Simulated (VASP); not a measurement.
A run of VASP 6.6.1:

Contents of INCAR:

```
SYSTEM = NaH21O11
ALGO = Normal
EDIFF = 1E-6
ENCUT = 520
GGA = PE
GGA_COMPAT = .False.
ISIF = 2
ISMEAR = -1
IVDW = 12
LASPH = .True.
LCHARG = .True.
LELF = .True.
LREAL = Auto
LVHAR = .True.
LWAVE = .False.
NBANDS = 69
NELM = 120
PREC = Accurate
SIGMA = 0.05
```

KPOINTS

```
k-points
0
Gamma
  1 1 1
  0 0 0
```

The input POSCAR:

```
NaH21O11
1.0
    7.2329760000      0.0000000000      0.0000000000
    0.0000000000      7.2329760000      0.0000000000
    0.0000000000      0.0000000000      7.2329760000
O H Na
11 21 1
Direct
    0.9132617058      0.5720743439      0.9571717091
    0.5407456073      0.4758760433      0.6095001560
    0.5200763835      0.7973481455     -0.0200747244
    0.3764563853      0.3363898899      0.2529525883
    0.5746597251      0.1942630530      0.9367651711
    0.0849304629      0.2274029390      1.0163174881
    0.2756956473      0.0002350347      0.4290488452
    0.1253287720      0.7316352218      0.6362664552
    0.8148098376      0.2112408502      0.3214582766
    0.6849048027      0.8402212312      0.4334315502
    0.3073561975      0.6502302787      0.2222736533
    0.9860533202      0.6353816189      0.8598258863
    0.9986345869      0.4639722294      0.9528304808
    0.5799410920      0.3736912718      0.6818908289
    0.4910565167      0.4161910671      0.5016192505
    0.6328930167      0.7375387392     -0.0400526699
    0.4327679229      0.7408015732      0.0756673325
    0.3386572830      0.4867429396      0.2241677561
    0.4742722774      0.2910143764      0.1766907563
    0.6970989535      0.2173517512      1.0017038630
    0.5533268740      0.0628095545      0.9623839482
    0.1395276301      0.1337900195      0.9427239908
    0.1898803480      0.2802304335      1.0910723332
    0.3029043647      0.1107566236      0.3583725426
    0.2902401446     -0.1013137608      0.3411597107
    0.1320203468      0.8499267798      0.5659357919
    0.0678973634      0.6532719036      0.5452389169
    0.8099708889      0.3206978704      0.3906690690
    0.9284007026      0.2347166643      0.2490261270
    0.7594660898      0.9481574389      0.4053932987
    0.6471333515      0.7738032035      0.3276936077
    0.1848754925      0.6436216573      0.1634735135
    0.4389894284      0.7822644510      0.6440087732
```

Potentials or basis: VASP PAW PBE potentials, release 64 (O, H, Na_pv).

Launch:

```console
$ cat potpaw_PBE.64/O/POTCAR potpaw_PBE.64/H/POTCAR potpaw_PBE.64/Na_pv/POTCAR > POTCAR
$ mpirun -np 1 vasp_gam > vasp.out
```

Hardware: 1 thread of Intel Xeon 8481C, on a shared host.

**Question.** Estimate the wall time of this run.

**Answer.** Run time: 62 s on 1 thread of Intel Xeon 8481C (shared host), peak memory 0.41 GiB. Counts: scf iterations 16, k points 1.
